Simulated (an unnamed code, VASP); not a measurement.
## One calculation of Cu16CO, two programs

The input INCAR:

```
SYSTEM = Cu16CO
PREC = Accurate
ENCUT = 520
EDIFF = 1E-7
ISMEAR = 0
SIGMA = 0.1
LREAL = Auto
LASPH = .True.
NELM = 100
ALGO = Normal
ISIF = 2
LWAVE = .False.
LCHARG = .True.
LDIPOL = .True.
IDIPOL = 3
DIPOL = 0.5 0.5 0.526
GGA = RE
LELF = .True.
LVHAR = .True.
LVACPOTAV = .True.
NBANDS = 108
LUSENCCL = .False.
```

Contents of KPOINTS:

```
Automatic mesh
0
Gamma
  6 6 1
  0 0 0
```

File POSCAR:

```
Cu16CO
1.0
    5.1123820280      0.0000000000      0.0000000000
    2.5561910140      4.4274527101      0.0000000000
    0.0000000000      0.0000000000     24.2613636694
Cu C O
16 1 1
Direct
    0.0000000000      0.0000000000      0.3709601868
    0.5000000000      0.0000000000      0.3709601868
    0.0000000000      0.5000000000      0.3709601868
    0.5000000000      0.5000000000      0.3709601868
    0.1666666667      0.1666666667      0.4569867289
    0.6666666667      0.1666666667      0.4569867289
    0.1666666667      0.6666666667      0.4569867289
    0.6666666667      0.6666666667      0.4569867289
   -0.1646411654      0.3292823307      0.5427772648
    0.3333333333      0.3333333333      0.5418487434
   -0.1646411654      0.8353588346      0.5427772648
    0.3292823307      0.8353588346      0.5427772648
    0.0000000000      0.0000000000      0.6330503175
    0.4996245850      0.0007508300      0.6261362429
    0.0007508300      0.4996245850      0.6261362429
    0.4996245850      0.4996245850      0.6261362429
    0.0000000000      0.0000000000      0.7093439130
    0.0000000000      0.0000000000      0.7567065818
```

Input for the unnamed code:

```yaml
crystal:
  lattice:
    - [5.112382028, 0.0, 0.0]
    - [2.556191014, 4.4274527101, 0.0]
    - [0.0, 0.0, 24.2613636694]
  atoms:
    - { symbol: Cu, position: [0.0, 0.0, 0.3709601868] }
    - { symbol: Cu, position: [0.5, 0.0, 0.3709601868] }
    - { symbol: Cu, position: [0.0, 0.5, 0.3709601868] }
    - { symbol: Cu, position: [0.5, 0.5, 0.3709601868] }
    - { symbol: Cu, position: [0.1666666667, 0.1666666667, 0.4569867289] }
    - { symbol: Cu, position: [0.6666666667, 0.1666666667, 0.4569867289] }
    - { symbol: Cu, position: [0.1666666667, 0.6666666667, 0.4569867289] }
    - { symbol: Cu, position: [0.6666666667, 0.6666666667, 0.4569867289] }
    - { symbol: Cu, position: [-0.1646411654, 0.3292823307, 0.5427772648] }
    - { symbol: Cu, position: [0.3333333333, 0.3333333333, 0.5418487434] }
    - { symbol: Cu, position: [-0.1646411654, 0.8353588346, 0.5427772648] }
    - { symbol: Cu, position: [0.3292823307, 0.8353588346, 0.5427772648] }
    - { symbol: Cu, position: [0.0, 0.0, 0.6330503175] }
    - { symbol: Cu, position: [0.499624585, 0.00075083, 0.6261362429] }
    - { symbol: Cu, position: [0.00075083, 0.499624585, 0.6261362429] }
    - { symbol: Cu, position: [0.499624585, 0.499624585, 0.6261362429] }
    - { symbol: C, position: [0.0, 0.0, 0.709343913] }
    - { symbol: O, position: [0.0, 0.0, 0.7567065818] }
scf:
  occupations: { method: gaussian, width: 0.1 }
output:
  forces: true
hamiltonian:
  xc: revpbe
kpoints:
  mp_grid: { grid: [6, 6, 1] }
efield:
  axis: 3
  dipole_correction: true
```

Alike in both runs: task single point; functional revPBE; k mesh 6 × 6 × 1; occupations gaussian, width 0.1 eV; no spin polarisation.

|  | VASP | unnamed code |
| --- | --- | --- |
| version | VASP 6.6.1 | unnamed code |
| potentials or method | VASP PAW PBE potentials, release 64 (Cu, C, O) | scalar-relativistic, plane waves, PAW |
| plane-wave cutoff (eV) | 520 | 420 |
| valence electrons in the cell | 186 | 314 |

|  | VASP | unnamed code | unnamed code less VASP |
| --- | --- | --- | --- |
| gap on the k mesh at the Fermi level (eV) | none | none | - |
| rms of the force components (eV/Å) | 0.227 | 0.075 | -0.1525 |

VASP's potentials were made for PBE, not for revPBE. Atom by atom the forces differ by 0.164 eV/Å (rms over components). A gap of «none» marks a metal or a gap that the smearing closes. One of these differences is far larger than is usual between the two programs; its cause wasn't traced. VASP's potentials hold 186 valence electrons a cell and the unnamed code's 314, so a difference there can come from the potentials and not from the codes. The unnamed code's warnings: published levels not confirmed.

Noted on VASP's run: the standard files for N, O and F lose accuracy on very short bonds.

Time and hardware:

|  | unnamed code | VASP |
| --- | --- | --- |
| wall time | 17 s | not given |
| run on | 8 threads | 1 MPI rank |
| processor | Arm Neoverse V1 | Intel Xeon Platinum 8481C (Sapphire Rapids) |
| GPUs | none | 1 NVIDIA H100 GPU |
| launch command | `dft run input.yaml --threads 8 --pin off --max-ram 12288MiB --backend cpu --events-out ev --progress --plain --runs-dir out` | `mpirun -np 1 vasp_std > vasp.out` |

Each time is that of a single run on a shared host, so it is rough. A time includes anything else that the run computed. The unnamed code was a development build.
